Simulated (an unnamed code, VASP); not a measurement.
## Two plane-wave programs on Mo

```xyz
1
Lattice="0.0000 1.9848 2.0150 1.9848 0.0000 2.0150 1.9848 1.9848 0.0000" Properties=species:S:1:pos:R:3 pbc="T T T"
Mo    0.0000    0.0000    0.0000
```

Change from the starting cell: strain -0.015 along x and y, +0.000 along z, atoms carried along.

Alike in both runs: task single point; functional LDA; k mesh 20 × 20 × 20; occupations gaussian, width 0.15 eV; no spin polarisation.

|  | VASP | unnamed code |
| --- | --- | --- |
| version | VASP 6.6.1 | unnamed code |
| potentials or method | VASP PAW LDA potentials, release 64 (Mo_sv) | scalar-relativistic, plane waves, PAW |
| plane-wave cutoff (eV) | 520 | 420 |
| valence electrons in the cell | 14 | 14 |

The unnamed code gave:

- gap on the k mesh at the Fermi level (eV): none
- pressure (GPa): -9.9
- traceless stress, the component that is largest in VASP (GPa): 1.91

**Question.** Which values does VASP return?

**Answer.** gap on the k mesh at the Fermi level (eV): none; pressure (GPa): -9.0; traceless stress, the component that is largest in VASP (GPa): 1.89.

LDA's correlation is that of Perdew and Zunger in VASP and of Perdew and Wang (1992) in the unnamed code. A gap of «none» marks a metal or a gap that the smearing closes.
